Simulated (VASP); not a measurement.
Input of a VASP 6.6.1 run:

The input INCAR:

```
ALGO = Normal ; EDIFF = 1E-6
ENCUT = 500 ; GGA = PE
GGA_COMPAT = F ; ISIF = 2
ISMEAR = 0 ; LASPH = T
LCHARG = F ; LREAL = F
LWAVE = F ; NBANDS = 28
NELM = 120 ; PREC = Accurate
SIGMA = 0.1
```

The input KPOINTS:

```
k-points
0
Gamma
  4 4 4
```

File POSCAR:

```
BiAs
1.0
    0.0000000000      6.1893623987      3.1055893298
    2.9602257657      0.0000000000      3.1055893298
    2.9602257657      6.1893623987      0.0000000000
Bi As
2 2
Direct
    0.0625995061      0.3294044535      0.6705955465
    0.3294044535      0.0625995061      0.9374004939
    0.5358375757      0.7513533047      0.2486466953
    0.7513533047      0.5358375757      0.4641624243
```

Potentials or basis: VASP PAW PBE potentials, release 64 (Bi_d, As).

Command:

```bash
$ cat potpaw_PBE.64/Bi_d/POTCAR potpaw_PBE.64/As/POTCAR > POTCAR
$ mpirun -np 1 vasp_std > vasp.out
```

(1) Estimate the band gap on the k mesh.

(2) Predict the pressure.

(3) Predict the largest force.

## Answers

(1) zero (bands 20 and 21 overlap by 2.14 eV).

(2) 0.1 GPa.

(3) 0.152 eV/Å.

Caveat: the k points lie up to 0.39 Å⁻¹ apart, too coarse for converged energies and pressures of a metal; spin-orbit coupling is left out, which moves the levels of the heavy elements.

Run time: the PBE single point behind this (4 atoms in its input) needed 72 s (wall time) on one MPI rank of Intel Xeon (Emerald Rapids). The host was shared with other jobs.
